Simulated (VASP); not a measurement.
Write the native input for VASP 6.6.1 that does the following.

| Item | Value |
| --- | --- |
| Task | electric field gradients |
| Functional | PBEsol |
| Potentials or basis | VASP PAW PBE potentials, release 64 (Ba_sv, Ti_sv, O) |
| Cutoff | 520 eV |
| k mesh | 7 × 7 × 7 |
| Occupations | fermi-dirac, width 0.08 eV |
| Spin | no spin polarisation |
| Dipole correction | no |
| Further INCAR settings | ALGO = Normal; EDIFF = 1e-08; NBANDS = 28 |

The structure of BaTiO3 lies in POSCAR:

```
BaTiO3
1.0
    3.9998000000     -0.0399980000     -0.0399980000
   -0.0399980000      3.9998000000     -0.0399980000
   -0.0401800000     -0.0401800000      4.0180000000
Ba Ti O
1 1 3
Direct
    0.0000000000      0.0000000000      0.0000000000
    0.5000000000      0.5000000000      0.4820000000
    0.5000000000      0.5000000000      0.0160000000
    0.5000000000      0.0000000000      0.5150000000
    0.0000000000      0.5000000000      0.5150000000
```

This cell differs from its parent crystal: equal xy, yz and zx shear strains of -2 %.

The input as run:

INCAR

```
PREC = Accurate
ENCUT = 520
EDIFF = 1E-8
ISMEAR = -1
SIGMA = 0.08
LREAL = F
LASPH = T
NELM = 80
ALGO = Normal
ISIF = 2
LWAVE = F
LCHARG = F
GGA = PS
LEFG = T
NBANDS = 28
```

KPOINTS

```
regular mesh
0
Gamma
  7 7 7
```

Potentials or basis: VASP PAW PBE potentials, release 64 (Ba_sv, Ti_sv, O).

Run with:

```console
$ cat potpaw_PBE.64/Ba_sv/POTCAR potpaw_PBE.64/Ti_sv/POTCAR potpaw_PBE.64/O/POTCAR > POTCAR
$ mpirun -np 1 vasp_std > vasp.out
```

It gave:

```yaml
Pressure: -1.7 GPa
Largest_force: 0.367 eV/Å
Band_gap_on_the_k_mesh: 1.80 eV (least direct gap 1.94 eV)
Largest_electric_field_gradient_by_atom: Ba -24.5; Ti +7.6; O +14.7, +25.8 (each value once) V/Å²
```

Caveat: the cell differs from its parent crystal (equal xy, yz and zx shear strains of -2 %); without QUAD_EFG the Cq values of the log hold for a quadrupole moment of 1 mb, not for the nuclei; the PAW data sets were made with another functional, which shifts forces and pressure a little; spin-orbit coupling is left out, which moves the levels of the heavy elements.

It took 91 s on 1 thread of Intel(R) Xeon(R) 6975P-C (Granite Rapids), on a shared host, peak memory 0.3 GiB.
